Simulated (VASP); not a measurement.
A run of VASP 6.6.1 is set up as follows.

Contents of POSCAR:

```
BaTiO3
1.0
    4.0151197440      0.0000000000      0.0000000000
    0.0000000000      2.8566891111      2.8480072467
    0.0000000000     -2.8566891111      2.8480072467
Ba Ti O
1 1 3
Direct
    0.0000000000      0.0044061013      0.0044061013
    0.5000000000      0.5135753574      0.5135753574
    0.0000000000      0.4947134011      0.4947134011
    0.5000000000      0.4954342955      0.9880908446
    0.5000000000      0.9880908446      0.4954342955
```

INCAR.step1

```
  PREC = Accurate
  ENCUT = 520
  ISMEAR = 0
  SIGMA = 0.05
  LREAL = F
  LASPH = T
  NELM = 150
  LMAXMIX = 4
  LDAU = T
  LDAUTYPE = 2
  LDAUL = -1 2 -1
  LDAUU = 0 4 0
  LDAUJ = 0 0 0
  NBANDS = 28
  GGA = PE
  ALGO = Normal
  EDIFF = 1E-4
  LWAVE = T
  LCHARG = F
```

Contents of INCAR.step2:

```
  PREC = Accurate
  ENCUT = 520
  EDIFF = 1E-7
  ISMEAR = 0
  SIGMA = 0.05
  LREAL = F
  LASPH = T
  NELM = 150
  ALGO = Normal
  ISIF = 2
  LWAVE = F
  LCHARG = T
  LMAXMIX = 4
  LDAU = T
  LDAUTYPE = 2
  LDAUL = -1 2 -1
  LDAUU = 0 4 0
  LDAUJ = 0 0 0
  LDAUPRINT = 1
  METAGGA = R2SCAN
  LMIXTAU = T
  LELF = T
  LVHAR = T
  NBANDS = 28
  ISTART = 1
```

KPOINTS

```
regular mesh
0
Gamma
  6 6 6
```

Potentials or basis: VASP PAW PBE potentials, release 64 (Ba_sv, Ti_sv, O).

Command:

```sh
$ cat potpaw_PBE.64/Ba_sv/POTCAR potpaw_PBE.64/Ti_sv/POTCAR potpaw_PBE.64/O/POTCAR > POTCAR
$ cp INCAR.step1 INCAR
$ mpirun -np 1 vasp_std > vasp.out
$ cp INCAR.step2 INCAR
$ mpirun -np 1 vasp_std > vasp.out
```

(1) Estimate the largest force.

(2) Predict the pressure.

(3) Estimate the band gap on the k mesh.

Answers

(1) 0.466 eV/Å.

(2) 2.0 GPa.

(3) 2.81 eV (least direct gap 3.14 eV).

Caveat: the cell differs from its parent crystal (strain +0.0050 x Voigt [1, 1, 0, 0, 0, 0]); the PAW data sets were made with another functional, which shifts forces and pressure a little; spin-orbit coupling is left out, which moves the levels of the heavy elements.

The r2SCAN+U single point behind this (5 atoms in its input) needed 3.3 min of wall time on one MPI rank of Intel Xeon 6975P-C (Granite Rapids). The host was shared with other jobs.
